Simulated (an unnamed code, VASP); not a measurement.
# CaF2: VASP beside the unnamed code

The input INCAR:

```
PREC = Accurate
ENCUT = 600
EDIFF = 1E-7
ISMEAR = -1
SIGMA = 0.05
LREAL = False
LASPH = True
NELM = 120
ALGO = Normal
ISIF = 3
LWAVE = False
LCHARG = False
GGA = B5
ALDAX = 1.0
AGGAX = 1.0
AGGAC = 1.0
ALDAC = 0.0
IBRION = 2
NSW = 60
EDIFFG = -0.01
GGA_COMPAT = False
NELMIN = 4
```

KPOINTS

```
Automatic mesh
0
Gamma
  8 8 8
```

File POSCAR:

```
CaF2
1.0
    0.0000000000      2.7310000000      2.7310000000
    2.7310000000      0.0000000000      2.7310000000
    2.7310000000      2.7310000000      0.0000000000
Ca F
1 2
Direct
    0.0000000000      0.0000000000      0.0000000000
    0.7500000000      0.7500000000      0.7500000000
    0.2500000000      0.2500000000      0.2500000000
```

The input input.yaml:

```yaml
crystal:
  lattice:
    - [0.0, 2.731, 2.731]
    - [2.731, 0.0, 2.731]
    - [2.731, 2.731, 0.0]
  atoms:
    - { symbol: Ca, position: [0.0, 0.0, 0.0] }
    - { symbol: F, position: [0.75, 0.75, 0.75] }
    - { symbol: F, position: [0.25, 0.25, 0.25] }
hamiltonian:
  xc: blyp
  pseudopotentials: { kind: paw }
kpoints:
  mp_grid: { grid: [8, 8, 8] }
scf:
  occupations: { method: fermi_dirac, width: 0.05 }
output:
  forces: true
  stress: true
  write_density: true
  write_potential: true
  elf: true
  volumetric_format: npy
relax:
  f_tol: 0.01
  max_steps: 40
  cell: { stress_tol: 0.05 }
```

Alike in both runs: task relaxation of cell and atoms; functional BLYP; k mesh 8 × 8 × 8; occupations fermi-dirac, width 0.05 eV; no spin polarisation.

|  | VASP | unnamed code |
| --- | --- | --- |
| version | VASP 6.6.1 | unnamed code |
| potentials or method | VASP PAW PBE potentials, release 64 (Ca_sv, F) | unnamed-code PAW |
| plane-wave cutoff (eV) | 600 | 420 |
| valence electrons in the cell | 24 | 24 |

```csv
,VASP,unnamed code,unnamed code less VASP
"gap on the k mesh at the Fermi level, each at its own relaxed structure (eV)",7.10,7.12,+0.017
relaxed volume (Å³/atom),14.28,14.24,-0.033
relaxed length of the cell vector where the two differ most (Å),3.927,3.924,-0.0031
```

VASP's potentials were made for PBE, not for BLYP.

Noted on the unnamed code's run: the plane-wave basis is chosen anew once the cell has moved, so the energies of steps on either side of that aren't comparable.

Time and hardware:

- unnamed code: 4.6 s of wall time on 2 threads of an Arm Neoverse V2, started by `dft run input.yaml --threads 2 --pin off --max-ram 5632MiB --backend cpu --events-out ev --progress --plain --runs-dir out`.

Each run was timed once on a host shared with other jobs, which can slow it. The unnamed code's time covers its whole relaxation, of 8 steps. The unnamed code was a development build.
